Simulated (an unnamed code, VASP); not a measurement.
**In2GeO6: VASP beside the unnamed code**

```
CELL_PARAMETERS angstrom
0.00000 3.69760 3.69760
3.69760 0.00000 3.69760
3.69760 3.69760 0.00000
ATOMIC_POSITIONS crystal
In 0.25000 0.25000 0.25000
In 0.75000 0.75000 0.75000
Ge 0.00000 0.00000 0.00000
O 0.75037 0.24963 0.24963
O 0.24963 0.75037 0.24963
O 0.24963 0.75037 0.75037
O 0.75037 0.24963 0.75037
O 0.24963 0.24963 0.75037
O 0.75037 0.75037 0.24963
```

Change from the starting cell: species swapped into the K2MoCl6 type (Fm-3m, No. 225).

Alike in both runs: functional PBE; k mesh 10 × 10 × 10; occupations gaussian, width 0.1 eV; no spin polarisation.

The unnamed code relaxed the structure, and its values are those at the end. VASP's run is a single point on that final structure, the one shown.

|  | VASP | unnamed code |
| --- | --- | --- |
| version | VASP 6.6.1 | unnamed code |
| potentials or method | VASP PAW PBE potentials, release 64 (In_d, Ge_d, O) | scalar-relativistic, plane waves, PAW |
| plane-wave cutoff (eV) | 520 | 420 |
| valence electrons in the cell | 76 | 76 |

|  | VASP | unnamed code | unnamed code less VASP |
| --- | --- | --- | --- |
| gap on the k mesh at the Fermi level (eV) | none | none | - |
| pressure (GPa) | 0.2 | 0.0 | -0.16 |
| rms of the force components (eV/Å) | 0.015 | 0.001 | -0.0139 |

A gap of «none» marks a metal or a gap that the smearing closes. With one functional, cell and mesh, what is left measures potentials, basis and numerics.

How long it took:

- unnamed code: 97 s of wall time on 1 thread of an Arm Neoverse N1, started by `dft run input.yaml --threads 1 --pin off --max-ram 2048MiB --backend cpu --events-out ev --progress --plain --runs-dir out`.

Each run was timed once on a host shared with other jobs, which can slow it. The unnamed code's time covers its whole relaxation, of 4 steps. The unnamed code was a development build.
